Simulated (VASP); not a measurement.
Write the native input for VASP 6.6.1 that does the following.

| Quantity | Value |
| --- | --- |
| Task | single point |
| Functional | LDA |
| Potentials or basis | VASP PAW LDA potentials, release 64 (K_sv) |
| Cutoff | 520 eV |
| k mesh | 16 × 16 × 16 |
| Occupations | fermi-dirac, width 0.05 eV |
| Spin | no spin polarisation |
| Dipole correction | no |
| Further INCAR settings | ALGO = Normal; EDIFF = 1e-06; NBANDS = 10 |

The structure of K lies in POSCAR:

```
K
1.0
    0.0000000000      3.1791257193      3.1791257193
    3.1791257193      0.0000000000      3.1791257193
    3.1791257193      3.1791257193      0.0000000000
K
1
Direct
    0.0000000000      0.0000000000      0.0000000000
```

This isn't the form of K at room conditions, which is bcc.

One way to write it, as run:

INCAR

```
PREC     = Accurate       # precision mode
ENCUT    = 520            # plane-wave cutoff, eV
EDIFF    = 1E-6           # SCF threshold, eV
ISMEAR   = -1             # smearing method
SIGMA    = 0.05           # smearing width, eV
LREAL    = F              # projectors in reciprocal space
LASPH    = T              # aspherical terms in the spheres
NELM     = 60             # most SCF steps
ALGO     = Normal         # electronic algorithm
ISIF     = 2              # what is computed and relaxed
LWAVE    = F              # write WAVECAR
LCHARG   = F              # write CHGCAR
NBANDS   = 10             # bands
```

KPOINTS

```
Automatic mesh
0
Gamma
  16 16 16
```

Potentials or basis: VASP PAW LDA potentials, release 64 (K_sv).

Launch:

```sh
$ cat potpaw_LDA.64/K_sv/POTCAR > POTCAR
$ mpirun -np 1 vasp_std > vasp.out
```

It gave:

The pressure is 0.0 GPa and the band gap on the k mesh is zero (an odd number of electrons rules out a gap without spin polarisation).

It took 110 s on 1 thread of AMD EPYC 9755 128-Core Processor (shared host), peak memory 0.19 GiB.
